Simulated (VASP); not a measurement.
# Ge (Cmcm) in VASP: single point with PBEsol

Aim: the single point of Ge with PBEsol.

Program: VASP 6.6.1. These are calculated values, not measurements. Logs are shortened: lines on timing, memory, paths and dates and some standing lists are left out, and cuts for length are marked.

**1. The cell of the first run**

The structure is orthorhombic, space group Cmcm (No. 63). The conventional cell has a = 2.953 Å, b = 5.303 Å, c = 4.673 Å, α = 90.00°, β = 90.00°, γ = 90.00°. Within 3.7 Å of Ge (site symmetry m2m) lie 12 Ge at 2.83 to 3.03 Å.

**2. Single point, PBEsol**

Contents of INCAR:

```
SYSTEM = Ge
PREC = Accurate
ENCUT = 500
EDIFF = 1E-6
ISMEAR = 1
SIGMA = 0.05
LREAL = .FALSE.
LASPH = .TRUE.
NELM = 120
ALGO = Normal
ISIF = 2
LWAVE = .FALSE.
LCHARG = .FALSE.
GGA = PS
NBANDS = 21
GGA_COMPAT = .FALSE.
```

Contents of KPOINTS:

```
Automatic mesh
0
G
  12 12 7
  0 0 0
```

Contents of POSCAR:

```
Ge
1.0
    1.4766937876     -2.6514491902      0.0000000000
    1.4766937876      2.6514491902      0.0000000000
    0.0000000000      0.0000000000      4.6732771706
Ge
2
Direct
    0.6502511470      0.3497488530      0.2500000000
    0.3497488530      0.6502511470      0.7500000000
```

Potentials or basis: VASP PAW PBE potentials, release 64 (Ge_d).

The run is started by

```console
$ cat potpaw_PBE.64/Ge_d/POTCAR > POTCAR
$ mpirun -np 1 vasp_std > vasp.out
```

OUTCAR:

```text
SYSTEM = Ge
   PREC = Accurate
   ENCUT = 500
   EDIFF = 1E-6
   ISMEAR = 1
   LREAL = .FALSE.
   LASPH = .TRUE.
   NELM = 120
   ISIF = 2
   GGA = PS

 ion  position               nearest neighbor table
   1  0.650  0.350  0.250-   2 2.83   2 2.83
   2  0.350  0.650  0.750-   1 2.83   1 2.83

  LATTYP: Found a base centered orthorhombic cell.
 ALAT       =     2.9533875752
 B/A-ratio  =     1.7955308084
 C/A-ratio  =     1.5823446979

  Lattice vectors:

 A1 = (   1.4766937876,  -2.6514491902,   0.0000000000)
 A2 = (   1.4766937876,   2.6514491902,   0.0000000000)
 A3 = (   0.0000000000,   0.0000000000,   4.6732771706)

Analysis of symmetry for initial positions (statically):
=====================================================================
 Subroutine PRICEL returns:
 Original cell was already a primitive cell.

 Routine SETGRP: Setting up the symmetry group for a
 base centered orthorhombic supercell.

 Subroutine GETGRP returns: Found  8 space group operations
 (whereof  4 operations were pure point group operations)
 out of a pool of  8 trial point group operations.

The static configuration has the point symmetry C_2h.
 The point group associated with its full space group is D_2h.

Analysis of symmetry for dynamics (positions and initial velocities):
=====================================================================
 Subroutine PRICEL returns:
 Original cell was already a primitive cell.

 Routine SETGRP: Setting up the symmetry group for a
 base centered orthorhombic supercell.

 Subroutine GETGRP returns: Found  8 space group operations
 (whereof  4 operations were pure point group operations)
 out of a pool of  8 trial point group operations.

The dynamic configuration has the point symmetry C_2h.
 The point group associated with its full space group is D_2h.

 Subroutine INISYM returns: Found  8 space group operations
 (whereof  4 operations are pure point group operations),
 and found     1 'primitive' translations

----------------------------------------------------------------------------------------

                                     Primitive cell

  volume of cell :      36.5953

  direct lattice vectors                    reciprocal lattice vectors
     1.476693788 -2.651449190  0.000000000     0.338594233 -0.188576120  0.000000000
     1.476693788  2.651449190  0.000000000     0.338594233  0.188576120  0.000000000
     0.000000000  0.000000000  4.673277171     0.000000000  0.000000000  0.213982600

  length of vectors
     3.034931194  3.034931194  4.673277171     0.387565488  0.387565488  0.213982600

  position of ions in fractional coordinates (direct lattice)
     0.650251147  0.349748853  0.250000000
     0.349748853  0.650251147  0.750000000

  ion indices of the primitive-cell ions
   primitive index   ion index
                 1           1
                 2           2

----------------------------------------------------------------------------------------

 KPOINTS: Automatic mesh

Automatic generation of k-mesh.
 Grid dimensions read from file:
 generate k-points for:   12   12    7

 Generating k-lattice:

  Cartesian coordinates                     Fractional coordinates (reciprocal lattice)
     0.028216186 -0.015714677  0.000000000     0.083333333 -0.000000000  0.000000000
     0.028216186  0.015714677  0.000000000    -0.000000000  0.083333333  0.000000000
     0.000000000  0.000000000  0.030568943     0.000000000  0.000000000  0.142857143

  Length of vectors
     0.032297124  0.032297124  0.030568943

  Shift w.r.t. Gamma in fractional coordinates (k-lattice)
     0.000000000  0.000000000  0.000000000

 Subroutine IBZKPT returns following result:
 ===========================================

 Found    172 irreducible k-points:

 Following reciprocal coordinates:
            Coordinates               Weight
  0.000000  0.000000  0.000000      1.000000
  0.083333 -0.000000  0.000000      4.000000
  0.166667 -0.000000  0.000000      4.000000
  0.250000 -0.000000  0.000000      4.000000
  0.333333  0.000000  0.000000      4.000000
  0.416667  0.000000  0.000000      4.000000
[... 16 lines left out ...]
  0.500000  0.166667  0.000000      4.000000
 -0.416667  0.166667  0.000000      4.000000
 [... further k-points ...]
   k-points           NKPTS =    172   k-points in BZ     NKDIM =    172   number of bands    NBANDS=     21
   number of dos      NEDOS =    301   number of ions     NIONS =      2
   total plane-waves  NPLWV =  20736
   dimension x,y,z NGX =    24 NGY =   24 NGZ =   36
   dimension x,y,z NGXF=    48 NGYF=   48 NGZF=   72
   ions per type =               2
   NGX,Y,Z   is equivalent  to a cutoff of  13.15, 13.15, 12.81 a.u.
   NGXF,Y,Z  is equivalent  to a cutoff of  26.29, 26.29, 25.61 a.u.
 SYSTEM =  Ge
   PREC   = accura    normal or accurate (medium, high low for compatibility)
   ISTART =      0    job   : 0-new  1-cont  2-samecut
   ICHARG =      2    charge: 1-file 2-atom 10-const
   ISPIN  =      1    spin polarized calculation?
   LNONCOLLINEAR =      F non collinear calculations
   LSORBIT =      F    spin-orbit coupling
   LASPH  =      T    aspherical Exc in radial PAW
   ENCUT  =  500.0 eV  36.75 Ry    6.06 a.u.   5.53  5.53  8.52*2*pi/ulx,y,z
   NELM   =    120;   NELMIN=  2; NELMDL= -5     # of ELM steps
   EDIFF  = 0.1E-05   stopping-criterion for ELM
   LREAL  =      F    real-space projection
   EDIFFG = 0.1E-04   stopping-criterion for IOM
   NSW    =      0    number of steps for IOM
   IBRION =     -1    ionic relax: 0-MD 1-quasi-New 2-CG
   NFREE  =      0    steps in history (QN), initial steepest desc. (CG)
   ISIF   =      2    stress and relaxation
   ISYM   =      2    0-nonsym 1-usesym 2-fastsym
   POTIM  = 0.5000    time-step for ionic-motion
   TEBEG  =    0.0;   TEEND  =   0.0 temperature during run
   PSTRESS=    0.0 pullay stress
   NELECT =      28.0000    total number of electrons
   NUPDOWN=      -1.0000    fix difference up-down
   EMIN   =  10.00;   EMAX   =-10.00  energy-range for DOS
   EFERMI =   0.00;   METHOD = LEGACY
   ISMEAR =     1;   SIGMA  =   0.05  broadening in eV -4-tet -1-fermi 0-gaus
   EFERMI_NEDOS =   21; number of points for ismear=-14 and -15
   IALGO  =     38    algorithm
   IMIX   =      4    mixing-type and parameters
     AMIX     =   0.40;   BMIX     =  1.00
     AMIX_MAG =   1.60;   BMIX_MAG =  1.00
  volume/ion in A,a.u.               =      18.30       123.48
  Fermi-wavevector in a.u.,A,eV,Ry     =   1.497335  2.829554 30.504441  2.242013
  Thomas-Fermi vector in A             =   2.609236
   LORBIT       =      0    0 simple, 1 ext, 2 COOP (PROOUT), +10 PAW based schemes
   GGA     = PS    functional components
   LHFCALC =     F    Hartree Fock is set to
   AEXX    =    0.0000 exact exchange contribution
   IVDW    =     0    specifies the selected vdW correction
   LEPSILON=     F    determine dielectric tensor
   LRPA    =     F    only Hartree local field effects (RPA)
 non-spin polarized calculation
 Methfessel and Paxton  Order N= 1 SIGMA  =   0.05
  energy-cutoff  :      500.00
  volume of cell :       36.60
 maximum number of plane-waves:       953
 NGX is ok and might be reduce to    24

 number of electron      28.0000021 magnetization

 Free energy of the ion-electron system (eV)
  ---------------------------------------------------
  ext. energy  EPLUGINS =         0.00000000
  ---------------------------------------------------
  free energy    TOTEN  =        -9.32813739 eV

  energy without entropy =       -9.32786155  energy(sigma->0) =       -9.32804544

 E-fermi :   6.9920     XC(G=0): -11.5921

 val. band max:        6.9854585378   @ k =  -0.4167   0.3333   0.1429
 cond. band min:       6.9964294960   @ k =  -0.4167   0.4167   0.0000
 fundamental gap:      0.0109709581
 Fermi energy:         6.9920399976

 k-point     1 :       0.0000    0.0000    0.0000
  band No.  band energies     occupation
      1     -17.6941      2.00000
      2     -17.6870      2.00000
      3     -17.6781      2.00000
      4     -17.6774      2.00000
      5     -17.6653      2.00000
      6     -17.6604      2.00000
[... 13 lines left out ...]
     20      19.6439      0.00000
     21      20.3572      0.00000

 k-point     2 :       0.0833   -0.0000    0.0000
  band No.  band energies     occupation
      1     -17.6933      2.00000
      2     -17.6851      2.00000
      3     -17.6791      2.00000
      4     -17.6714      2.00000
      5     -17.6655      2.00000
      6     -17.6579      2.00000
[... 13 lines left out ...]
     20      19.6689      0.00000
     21      20.7448      0.00000

 k-point     3 :       0.1667   -0.0000    0.0000
  band No.  band energies     occupation
      1     -17.6989      2.00000
      2     -17.6835      2.00000
      3     -17.6793      2.00000
      4     -17.6605      2.00000
      5     -17.6544      2.00000
      6     -17.6506      2.00000
[... 13 lines left out ...]
     20      20.2275      0.00000
     21      20.7392      0.00000

 k-point     4 :       0.2500   -0.0000    0.0000
  band No.  band energies     occupation
      1     -17.7112      2.00000
      2     -17.6897      2.00000
      3     -17.6752      2.00000
      4     -17.6656      2.00000
      5     -17.6503      2.00000
      6     -17.6367      2.00000
[... 13 lines left out ...]
     20      18.9967      0.00000
     21      20.4340      0.00000

 k-point     5 :       0.3333    0.0000    0.0000
  band No.  band energies     occupation
      1     -17.7239      2.00000
      2     -17.6960      2.00000
      3     -17.6815      2.00000
      4     -17.6758      2.00000
      5     -17.6400      2.00000
      6     -17.6159      2.00000
[... 13 lines left out ...]
     20      18.2608      0.00000
     21      19.8921      0.00000
[... 382 lines left out ...]
     20      17.0949      0.00000
     21      22.6923      0.00000

 k-point    22 :       0.4167    0.1667    0.0000
  band No.  band energies     occupation
      1     -17.7194      2.00000
      2     -17.7123      2.00000
      3     -17.6758      2.00000
      4     -17.6665      2.00000
      5     -17.6303      2.00000
      6     -17.6290      2.00000
[... 13 lines left out ...]
     20      17.0665      0.00000
     21      22.9966      0.00000

 k-point    23 :       0.5000    0.1667    0.0000
  band No.  band energies     occupation
      1     -17.7124      2.00000
      2     -17.7092      2.00000
      3     -17.6791      2.00000
      4     -17.6701      2.00000
      5     -17.6329      2.00000
      6     -17.6237      2.00000
[... 13 lines left out ...]
     20      17.3294      0.00000
     21      23.0260      0.00000

 k-point    24 :      -0.4167    0.1667    0.0000
  band No.  band energies     occupation
      1     -17.7017      2.00000
      2     -17.7006      2.00000
      3     -17.6832      2.00000
      4     -17.6788      2.00000
      5     -17.6365      2.00000
      6     -17.6171      2.00000
[... 13 lines left out ...]
     20      17.8825      0.00000
     21      21.8022      0.00000

 [... further k-points ...]

------------------------ aborting loop because EDIFF is reached ----------------------------------------

  FORCE on cell =-STRESS in cart. coord.  units (eV):
  Direction    XX          YY          ZZ          XY          YZ          ZX
  --------------------------------------------------------------------------------------
  -------------------------------------------------------------------------------------
  Total       -0.0081516      0.0011048      0.0164724      0.0000000     -0.0000000      0.0000000
  in kB       -0.3568863      0.0483676      0.7211784      0.0000000     -0.0000000      0.0000000
  external PRESSURE =       0.1375533 kB  Pullay stress =       0.0000000 kB

 VOLUME and BASIS-vectors are now :
 -----------------------------------------------------------------------------
  energy-cutoff  :      500.00
  volume of cell :       36.60
      direct lattice vectors                 reciprocal lattice vectors
     1.476693788 -2.651449190  0.000000000     0.338594233 -0.188576120  0.000000000
     1.476693788  2.651449190  0.000000000     0.338594233  0.188576120  0.000000000
     0.000000000  0.000000000  4.673277171     0.000000000  0.000000000  0.213982600

 POSITION                                       TOTAL-FORCE (eV/Angst)
 -----------------------------------------------------------------------------------
      1.47669     -0.79677      1.16832         0.000000      0.001432      0.000000
      1.47669      0.79677      3.50496         0.000000     -0.001432      0.000000
 -----------------------------------------------------------------------------------
    total drift:                                0.000000     -0.000000     -0.000000

  FREE ENERGIE OF THE ION-ELECTRON SYSTEM (eV)
  ---------------------------------------------------
  free  energy   TOTEN  =        -9.3281373939 eV

  energy  without entropy=       -9.3278615455  energy(sigma->0) =       -9.32804544
```

Wall time 68 s (1 thread of Intel Xeon (Emerald Rapids), shared host); peak memory 0.22 GiB.

Results:

| Property | Result |
| --- | --- |
| Free energy | -9.3281 eV |
| Pressure | 0.0 GPa |
| Band gap on the k mesh | zero (bands 14 and 15 overlap by 9.04 eV) |

Caveat: the PAW data sets were made with another functional, which shifts forces and pressure a little.
